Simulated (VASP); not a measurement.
Write the native input for VASP 6.6.1 that does the following.

| Item | Value |
| --- | --- |
| Task | single point |
| Functional | r2SCAN |
| Potentials or basis | VASP PAW PBE potentials, release 64 (Br, S, Na_pv) |
| Cutoff | 520 eV |
| k mesh | 4 × 4 × 4 |
| Occupations | gaussian, width 0.01 eV |
| Spin | no spin polarisation |
| Dipole correction | no |
| Further INCAR settings | ALGO = Normal; EDIFF = 1e-07; NBANDS = 25 |

The system is Na3SBr.

```
Br S Na
1.0
     5.31867    0.00000    0.00000
     0.00000    5.31867    0.00000
     0.00000    0.00000    5.31867
Br S Na
1 1 3
Direct
  0.00000 0.00000 0.00000
  0.50000 0.50000 0.50000
  0.50000 0.50000 0.00000
  0.50000 0.00000 0.50000
  0.00000 0.50000 0.50000
```

The input as run:

POSCAR

```
Na3SBr
1.0
    5.3186675630      0.0000000000      0.0000000000
    0.0000000000      5.3186675630      0.0000000000
    0.0000000000      0.0000000000      5.3186675630
Br S Na
1 1 3
Direct
    0.0000000000      0.0000000000      0.0000000000
    0.5000000000      0.5000000000      0.5000000000
    0.5000000000      0.5000000000      0.0000000000
    0.5000000000      0.0000000000      0.5000000000
    0.0000000000      0.5000000000      0.5000000000
```

INCAR.step1

```
SYSTEM = Na3SBr
ALGO = Normal
EDIFF = 1E-4
ENCUT = 520
GGA = PE
ISMEAR = 0
LASPH = .TRUE.
LCHARG = .FALSE.
LREAL = .FALSE.
LWAVE = .TRUE.
NBANDS = 25
NELM = 80
PREC = Accurate
SIGMA = 0.01
```

INCAR.step2

```
SYSTEM = Na3SBr
ALGO = Normal
EDIFF = 1E-7
ENCUT = 520
ISIF = 2
ISMEAR = 0
ISTART = 1
LASPH = .TRUE.
LCHARG = .FALSE.
LMIXTAU = .TRUE.
LREAL = .FALSE.
LWAVE = .FALSE.
METAGGA = R2SCAN
NBANDS = 25
NELM = 80
PREC = Accurate
SIGMA = 0.01
```

KPOINTS

```
k-points
0
G
  4 4 4
  0 0 0
```

Potentials or basis: VASP PAW PBE potentials, release 64 (Br, S, Na_pv).

Launch:

```sh
$ cat potpaw_PBE.64/Br/POTCAR potpaw_PBE.64/S/POTCAR potpaw_PBE.64/Na_pv/POTCAR > POTCAR
$ cp INCAR.step1 INCAR
$ mpirun -np 1 vasp_std > vasp.out
$ cp INCAR.step2 INCAR
$ mpirun -np 1 vasp_std > vasp.out
```

Results of the run:

The pressure is -1.1 GPa and the band gap on the k mesh is 2.99 eV.

Caveat: the PAW data sets were made with another functional, which shifts forces and pressure a little.

It took 2.2 min on 1 thread of Intel Xeon 8481C, on a shared host, peak memory 0.28 GiB.
